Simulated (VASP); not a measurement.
# TaC (Fm-3m) in VASP: single point with r2SCAN+rVV10

Aim: the single point of TaC with r2SCAN+rVV10.

Everything below comes from runs of VASP 6.6.1. Logs are shortened: lines on timing, memory, paths and dates and some standing lists are left out, and cuts for length are marked.

## Step 1: The cell of the first run

The structure is cubic, space group Fm-3m (No. 225). The conventional cell has a = 4.454 Å, b = 4.454 Å, c = 4.454 Å, α = 90.00°, β = 90.00°, γ = 90.00°. Ta (site symmetry m-3m) has 6 C at 2.23 Å within 2.9 Å. Within 2.9 Å of C (site symmetry m-3m) lie 6 Ta at 2.23 Å.

## Step 2: Single point, r2SCAN+rVV10

Input file POSCAR:

```
TaC
1.0
    0.0000000000      2.2272108367      2.2272108367
    2.2272108367      0.0000000000      2.2272108367
    2.2272108367      2.2272108367      0.0000000000
Ta C
1 1
Direct
    0.0000000000      0.0000000000      0.0000000000
    0.5000000000      0.5000000000      0.5000000000
```

Input file INCAR.step1:

```
SYSTEM = TaC
PREC     = Accurate       ! precision mode
ENCUT    = 660            ! plane-wave cutoff, eV
ISMEAR   = 0              ! smearing method
SIGMA    = 0.1            ! smearing width, eV
LREAL    = .False.        ! projectors in reciprocal space
LASPH    = .True.         ! aspherical terms in the spheres
NELM     = 120            ! most SCF steps
NBANDS   = 14             ! bands
GGA      = PE             ! functional
ALGO     = Normal         ! electronic algorithm
EDIFF    = 1E-5           ! SCF threshold, eV
LWAVE    = .True.         ! write WAVECAR
LCHARG   = .False.        ! write CHGCAR
GGA_COMPAT= .False.
```

Input file INCAR.step2:

```
SYSTEM = TaC
PREC     = Accurate       ! precision mode
ENCUT    = 660            ! plane-wave cutoff, eV
EDIFF    = 1E-6           ! SCF threshold, eV
ISMEAR   = 0              ! smearing method
SIGMA    = 0.1            ! smearing width, eV
LREAL    = .False.        ! projectors in reciprocal space
LASPH    = .True.         ! aspherical terms in the spheres
NELM     = 120            ! most SCF steps
ALGO     = Normal         ! electronic algorithm
ISIF     = 2              ! what is computed and relaxed
LWAVE    = .False.        ! write WAVECAR
LCHARG   = .True.         ! write CHGCAR
METAGGA  = R2SCAN         ! meta-GGA
LMIXTAU  = .True.       
LUSE_VDW = .True.       
IVDW_NL  = 2            
BPARAM   = 11.95        
CPARAM   = 0.0093       
LELF     = .True.         ! ELF
LVHAR    = .True.       
NBANDS   = 14             ! bands
ISTART   = 1            
GGA_COMPAT= .False.
```

Input file KPOINTS:

```
regular mesh
0
Gamma
  16 16 16
  0 0 0
```

Potentials or basis: VASP PAW PBE potentials, release 64 (Ta_pv, C).

On the command line:

```sh
$ cat potpaw_PBE.64/Ta_pv/POTCAR potpaw_PBE.64/C/POTCAR > POTCAR
$ cp INCAR.step1 INCAR
$ mpirun -np 1 vasp_std > vasp.out
$ cp INCAR.step2 INCAR
$ mpirun -np 1 vasp_std > vasp.out
```

OUTCAR:

```text
SYSTEM = TaC
   PREC = Accurate
   ENCUT = 660
   EDIFF = 1E-6
   ISMEAR = 0
   LREAL = .False.
   LASPH = .True.
   NELM = 120
   ISIF = 2
   METAGGA = R2SCAN
   IVDW_NL = 2
   BPARAM = 11.95
   ISTART = 1

 ion  position               nearest neighbor table
   1  0.000  0.000  0.000-   2 2.23   2 2.23   2 2.23   2 2.23   2 2.23   2 2.23
   2  0.500  0.500  0.500-   1 2.23   1 2.23   1 2.23   1 2.23   1 2.23   1 2.23

  LATTYP: Found a face centered cubic cell.
 ALAT       =     4.4544216734

  Lattice vectors:

 A1 = (   0.0000000000,   2.2272108367,   2.2272108367)
 A2 = (   2.2272108367,   0.0000000000,   2.2272108367)
 A3 = (   2.2272108367,   2.2272108367,   0.0000000000)

Analysis of symmetry for initial positions (statically):
=====================================================================
 Subroutine PRICEL returns:
 Original cell was already a primitive cell.

 Routine SETGRP: Setting up the symmetry group for a
 face centered cubic supercell.

 Subroutine GETGRP returns: Found 48 space group operations
 (whereof 48 operations were pure point group operations)
 out of a pool of 48 trial point group operations.

The static configuration has the point symmetry O_h .

Analysis of symmetry for dynamics (positions and initial velocities):
=====================================================================
 Subroutine PRICEL returns:
 Original cell was already a primitive cell.

 Routine SETGRP: Setting up the symmetry group for a
 face centered cubic supercell.

 Subroutine GETGRP returns: Found 48 space group operations
 (whereof 48 operations were pure point group operations)
 out of a pool of 48 trial point group operations.

The dynamic configuration has the point symmetry O_h .

 Subroutine INISYM returns: Found 48 space group operations
 (whereof 48 operations are pure point group operations),
 and found     1 'primitive' translations

----------------------------------------------------------------------------------------

                                     Primitive cell

  volume of cell :      22.0960

  direct lattice vectors                    reciprocal lattice vectors
     0.000000000  2.227210837  2.227210837    -0.224496034  0.224496034  0.224496034
     2.227210837  0.000000000  2.227210837     0.224496034 -0.224496034  0.224496034
     2.227210837  2.227210837  0.000000000     0.224496034  0.224496034 -0.224496034

  length of vectors
     3.149751772  3.149751772  3.149751772     0.388838537  0.388838537  0.388838537

  position of ions in fractional coordinates (direct lattice)
     0.000000000  0.000000000  0.000000000
     0.500000000  0.500000000  0.500000000

  ion indices of the primitive-cell ions
   primitive index   ion index
                 1           1
                 2           2

----------------------------------------------------------------------------------------

 KPOINTS: regular mesh

Automatic generation of k-mesh.
 Grid dimensions read from file:
 generate k-points for:   16   16   16

 Generating k-lattice:

  Cartesian coordinates                     Fractional coordinates (reciprocal lattice)
    -0.014031002  0.014031002  0.014031002     0.062500000  0.000000000  0.000000000
     0.014031002 -0.014031002  0.014031002     0.000000000  0.062500000  0.000000000
     0.014031002  0.014031002 -0.014031002     0.000000000  0.000000000  0.062500000

  Length of vectors
     0.024302409  0.024302409  0.024302409

  Shift w.r.t. Gamma in fractional coordinates (k-lattice)
     0.000000000  0.000000000  0.000000000

 Subroutine IBZKPT returns following result:
 ===========================================

 Found    145 irreducible k-points:

 Following reciprocal coordinates:
            Coordinates               Weight
  0.000000  0.000000  0.000000      1.000000
  0.062500  0.000000  0.000000      8.000000
  0.125000  0.000000  0.000000      8.000000
  0.187500  0.000000  0.000000      8.000000
  0.250000  0.000000  0.000000      8.000000
  0.312500  0.000000  0.000000      8.000000
[... 16 lines left out ...]
 -0.125000  0.062500  0.000000     24.000000
 -0.062500  0.062500  0.000000     12.000000
 [... further k-points ...]
   k-points           NKPTS =    145   k-points in BZ     NKDIM =    145   number of bands    NBANDS=     14
   number of dos      NEDOS =    301   number of ions     NIONS =      2
   total plane-waves  NPLWV =  21952
   dimension x,y,z NGX =    28 NGY =   28 NGZ =   28
   dimension x,y,z NGXF=    56 NGYF=   56 NGZF=   56
   ions per type =               1   1
   NGX,Y,Z   is equivalent  to a cutoff of  14.78, 14.78, 14.78 a.u.
   NGXF,Y,Z  is equivalent  to a cutoff of  29.56, 29.56, 29.56 a.u.
 SYSTEM =  TaC
   PREC   = accura    normal or accurate (medium, high low for compatibility)
   ISTART =      1    job   : 0-new  1-cont  2-samecut
   ICHARG =      0    charge: 1-file 2-atom 10-const
   ISPIN  =      1    spin polarized calculation?
   LNONCOLLINEAR =      F non collinear calculations
   LSORBIT =      F    spin-orbit coupling
   LASPH  =      T    aspherical Exc in radial PAW
   ENCUT  =  660.0 eV  48.51 Ry    6.96 a.u.   6.60  6.60  6.60*2*pi/ulx,y,z
   NELM   =    120;   NELMIN=  2; NELMDL=  0     # of ELM steps
   EDIFF  = 0.1E-05   stopping-criterion for ELM
   LREAL  =      F    real-space projection
[... 7 lines left out ...]
   TEBEG  =    0.0;   TEEND  =   0.0 temperature during run
   PSTRESS=    0.0 pullay stress
   NELECT =      15.0000    total number of electrons
   NUPDOWN=      -1.0000    fix difference up-down
   EMIN   =  10.00;   EMAX   =-10.00  energy-range for DOS
   EFERMI =   0.00;   METHOD = LEGACY
   ISMEAR =     0;   SIGMA  =   0.10  broadening in eV -4-tet -1-fermi 0-gaus
   EFERMI_NEDOS =   21; number of points for ismear=-14 and -15
   IALGO  =     38    algorithm
   IMIX   =      4    mixing-type and parameters
     AMIX     =   0.40;   BMIX     =  1.00
     AMIX_MAG =   1.60;   BMIX_MAG =  1.00
  volume/ion in A,a.u.               =      11.05        74.56
  Fermi-wavevector in a.u.,A,eV,Ry     =   1.438801  2.718939 28.166059  2.070147
  Thomas-Fermi vector in A             =   2.557727
   LORBIT       =      0    0 simple, 1 ext, 2 COOP (PROOUT), +10 PAW based schemes
   METAGGA = R2SCAN    functional components
   LHFCALC =     F    Hartree Fock is set to
   AEXX    =    0.0000 exact exchange contribution
   IVDW_NL    =     2    kernel type
   BPARAM     =11.9500
   IVDW    =     0    specifies the selected vdW correction
   LEPSILON=     F    determine dielectric tensor
   LRPA    =     F    only Hartree local field effects (RPA)
 non-spin polarized calculation
 Gauss-broadening in eV      SIGMA  =   0.10
  energy-cutoff  :      660.00
  volume of cell :       22.10
 maximum number of plane-waves:       881
   NGX = 13   NGY = 13   NGZ = 13

 number of electron      15.0000000 magnetization

 Free energy of the ion-electron system (eV)
  ---------------------------------------------------
  ext. energy  EPLUGINS =         0.00000000
  ---------------------------------------------------
  free energy    TOTEN  =       -59.67694712 eV

  energy without entropy =      -59.67516837  energy(sigma->0) =      -59.67605774

 E-fermi :   8.4362     XC(G=0): -14.2688

 val. band max:        8.4291898027   @ k =   0.1250   0.0625   0.0000
 cond. band min:       8.5113228957   @ k =   0.0625   0.0625   0.0000
 fundamental gap:      0.0821330930
 Fermi energy:         8.4361547324

 k-point     1 :       0.0000    0.0000    0.0000
  band No.  band energies     occupation
      1     -27.9567      2.00000
      2     -27.9567      2.00000
      3     -27.9567      2.00000
      4      -7.3037      2.00000
      5       7.0982      2.00000
      6       7.0982      2.00000
      7       7.0982      2.00000
      8       7.8463      2.00000
      9       7.8463      2.00000
     10       7.8463      2.00000
     11       9.0634      0.00000
     12       9.0634      0.00000
     13      15.5051      0.00000
     14      18.5987      0.00000

 k-point     2 :       0.0625    0.0000    0.0000
  band No.  band energies     occupation
      1     -27.9870      2.00000
      2     -27.9596      2.00000
      3     -27.9596      2.00000
      4      -7.1895      2.00000
      5       6.4143      2.00000
      6       6.7544      2.00000
      7       6.7544      2.00000
      8       7.5438      2.00000
      9       7.5438      2.00000
     10       8.2853      1.96713
     11       9.9391      0.00000
     12       9.9391      0.00000
     13      15.7363      0.00000
     14      18.5988      0.00000

 k-point     3 :       0.1250    0.0000    0.0000
  band No.  band energies     occupation
      1     -28.0726      2.00000
      2     -27.9679      2.00000
      3     -27.9679      2.00000
      4      -6.8559      2.00000
      5       5.3042      2.00000
      6       5.7936      2.00000
      7       5.7936      2.00000
      8       7.7671      2.00000
      9       7.7671      2.00000
     10       8.7573      0.00001
     11      11.3534      0.00000
     12      11.3534      0.00000
     13      16.3389      0.00000
     14      18.5991      0.00000
[... 324 lines left out ...]
 k-point    23 :      -0.1250    0.0625    0.0000
  band No.  band energies     occupation
      1     -28.1221      2.00000
      2     -27.9962      2.00000
      3     -27.9642      2.00000
      4      -6.6095      2.00000
      5       4.7168      2.00000
      6       5.1643      2.00000
      7       5.4104      2.00000
      8       7.5923      2.00000
      9       8.5216      0.22677
     10       9.1796      0.00000
     11      11.1218      0.00000
     12      12.7373      0.00000
     13      16.7850      0.00000
     14      18.5995      0.00000

 k-point    24 :      -0.0625    0.0625    0.0000
  band No.  band energies     occupation
      1     -28.0288      2.00000
      2     -27.9768      2.00000
      3     -27.9587      2.00000
      4      -7.0035      2.00000
      5       5.8198      2.00000
      6       6.0761      2.00000
      7       6.1176      2.00000
      8       7.2740      2.00000
      9       8.1700      1.99983
     10       8.7416      0.00002
     11      10.0851      0.00000
     12      11.2564      0.00000
     13      16.1069      0.00000
     14      18.5990      0.00000

 [... further k-points ...]
[... 5 lines left out ...]
  --------------------------------------------------------------------------------------
  -------------------------------------------------------------------------------------
  Total        0.2271370      0.2271370      0.2271370      0.0000000     -0.0000000      0.0000000
  in kB       16.4696524     16.4696524     16.4696524      0.0000000     -0.0000000      0.0000000
  external PRESSURE =      16.4696524 kB  Pullay stress =       0.0000000 kB

 VOLUME and BASIS-vectors are now :
 -----------------------------------------------------------------------------
  energy-cutoff  :      660.00
  volume of cell :       22.10
      direct lattice vectors                 reciprocal lattice vectors
     0.000000000  2.227210837  2.227210837    -0.224496034  0.224496034  0.224496034
     2.227210837  0.000000000  2.227210837     0.224496034 -0.224496034  0.224496034
     2.227210837  2.227210837  0.000000000     0.224496034  0.224496034 -0.224496034

 POSITION                                       TOTAL-FORCE (eV/Angst)
 -----------------------------------------------------------------------------------
      0.00000      0.00000      0.00000        -0.000000     -0.000000     -0.000000
      2.22721      2.22721      2.22721         0.000000      0.000000      0.000000
 -----------------------------------------------------------------------------------
    total drift:                                0.000000      0.000000      0.000000

  FREE ENERGIE OF THE ION-ELECTRON SYSTEM (eV)
  ---------------------------------------------------
  free  energy   TOTEN  =       -59.6769471154 eV

  energy  without entropy=      -59.6751683677  energy(sigma->0) =      -59.67605774
```

Wall time 7.7 min (1 thread of Intel Xeon 8259CL, shared host); peak memory 0.32 GiB.

Results:

* Free energy: -59.6769 eV
* Pressure: 1.6 GPa
* Band gap on the k mesh: zero (an odd number of electrons rules out a gap without spin polarisation)

Caveat: the PAW data sets were made with another functional, which shifts forces and pressure a little; spin-orbit coupling is left out, which moves the levels of the heavy elements.
